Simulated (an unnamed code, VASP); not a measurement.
# Two plane-wave programs on ZnSi2N2

```
Zn Si N
1.0
     2.86077    0.00000    0.00000
    -1.43038    2.47750    0.00000
     0.00000    0.00000    9.81931
Zn Si N
1 2 2
Direct
  0.00000 0.00000 0.00000
  0.33333 0.66667 0.76118
  0.66667 0.33333 0.23882
  0.33333 0.66667 0.30046
  0.66667 0.33333 0.69954
```

Change from the starting cell: species swapped into the YbMn2Sb2 type (P-3m1, No. 164).

Alike in both runs: functional PBE; k mesh 18 × 18 × 4; occupations gaussian, width 0.1 eV; no spin polarisation.

The unnamed code relaxed the structure, and its values are those at the end. VASP's run is a single point on that final structure, the one shown.

|  | VASP | unnamed code |
| --- | --- | --- |
| version | VASP 6.6.1 | unnamed code |
| potentials or method | VASP PAW PBE potentials, release 64 (Zn, Si, N) | scalar-relativistic, plane waves, PAW |
| plane-wave cutoff (eV) | 520 | 420 |
| valence electrons in the cell | 30 | 30 |

```csv
,VASP,unnamed code,unnamed code less VASP
gap on the k mesh at the Fermi level (eV),none,none,-
pressure (GPa),0.0,0.0,+0.01
rms of the force components (eV/Å),0.016,0.000,-0.0158
```

A gap of «none» marks a metal or a gap that the smearing closes. With one functional, cell and mesh, what is left measures potentials, basis and numerics.

Time and hardware:

|  | unnamed code | VASP |
| --- | --- | --- |
| wall time | 208 s | not given |
| run on | 1 thread | 1 core |
| processor | Intel Xeon at 2.7 GHz | virtual AMD Turin |
| launch command | `dft run input.yaml --threads 1 --pin off --max-ram 2560MiB --backend cpu --events-out ev --progress --plain --runs-dir out` | `mpirun -np 1 vasp_std > vasp.out` |

Each time is that of a single run on a host shared with other jobs, which can slow it. The unnamed code's time covers its whole relaxation, of 14 steps. The unnamed code was a development build. These times show the scale of the cost.
